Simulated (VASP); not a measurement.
Here is a VASP 6.6.1 calculation.

INCAR

```
PREC     = Accurate       # precision mode
ENCUT    = 520            # plane-wave cutoff, eV
EDIFF    = 1E-6           # SCF threshold, eV
ISMEAR   = -1             # smearing method
SIGMA    = 0.1            # smearing width, eV
LREAL    = False          # projectors in reciprocal space
LASPH    = True           # aspherical terms in the spheres
NELM     = 200            # most SCF steps
ALGO     = Normal         # electronic algorithm
ISIF     = 2              # what is computed and relaxed
LWAVE    = False          # write WAVECAR
LCHARG   = False          # write CHGCAR
LMAXMIX  = 4              # l up to which the mixer works
LDAU     = True           # DFT+U
LDAUTYPE = 2            
LDAUL    = -1 -1 2        # shell
LDAUU    = 0 0 3          # U, eV
LDAUJ    = 0 0 0        
LDAUPRINT= 1            
GGA      = PS             # functional
NBANDS   = 68             # bands
GGA_COMPAT= False        
NELMDL   = -8
```

The input KPOINTS:

```
Automatic mesh
0
Gamma
  5 2 1
```

File POSCAR:

```
KRu4O8
1.0
    3.1732590000      0.0000000000      0.0000000000
    1.5820690000      7.0750620000      0.0000000000
    0.0000000000      0.0000000000     19.2749780000
O K Ru
8 1 4
Direct
    0.8318055034      0.3812366591      0.2631769022
    0.3272843829      0.2863597520      0.1535985151
    0.6973830935      0.6304439452      0.1129166010
    0.1613122912      0.6916944332      0.2326149996
    0.0230780989      0.9650263136      0.1375055785
    0.6374145653      0.6591460259      0.3548766178
    0.4929808083      0.0433338959      0.2531664628
    0.8174538967      0.3561204128      0.0267024429
    0.4715552852      0.9923220461      0.0104513219
    0.8804169049      0.1838163397      0.1968722351
    0.2597315595      0.4792752346      0.0743772574
    0.5665664324      0.8192562835      0.1875392543
    0.2149083828      0.5244512345      0.3111846872
```

Potentials or basis: VASP PAW PBE potentials, release 64 (O, K_sv, Ru_pv).

The run is started by

```console
$ cat potpaw_PBE.64/O/POTCAR potpaw_PBE.64/K_sv/POTCAR potpaw_PBE.64/Ru_pv/POTCAR > POTCAR
$ mpirun -np 1 vasp_std > vasp.out
```

Problem. What does it give for the largest force?

Solution. 3.038 eV/Å.

Forces on the atoms (eV/Å):
```
O   -0.710  0.359  1.284
O    0.340  1.748 -1.801
O   -0.475 -0.279 -0.133
O   -0.722  0.651 -0.147
O   -0.832 -1.269 -0.399
O   -0.247 -2.723 -1.322
O   -0.770  0.353 -2.121
O   -0.143  0.549  0.564
K    0.028  0.631  1.073
Ru   0.901 -0.289  2.780
Ru   0.293 -1.703  0.625
Ru   1.585 -0.564  0.414
Ru   0.752  2.538 -0.815
```

Caveat: the k points lie up to 0.44 Å⁻¹ apart; the PAW data sets were made with another functional, which shifts forces and pressure a little; an odd number of electrons without spin polarisation forces a metal; a magnetic or distorted state may lie lower; U without spin polarisation on a metal has little footing.

The PBEsol+U single point behind this (13 atoms in its input) took 4.7 min of wall time on one MPI rank of Intel Xeon 6975P-C (Granite Rapids). The host was shared, so the time is rough.
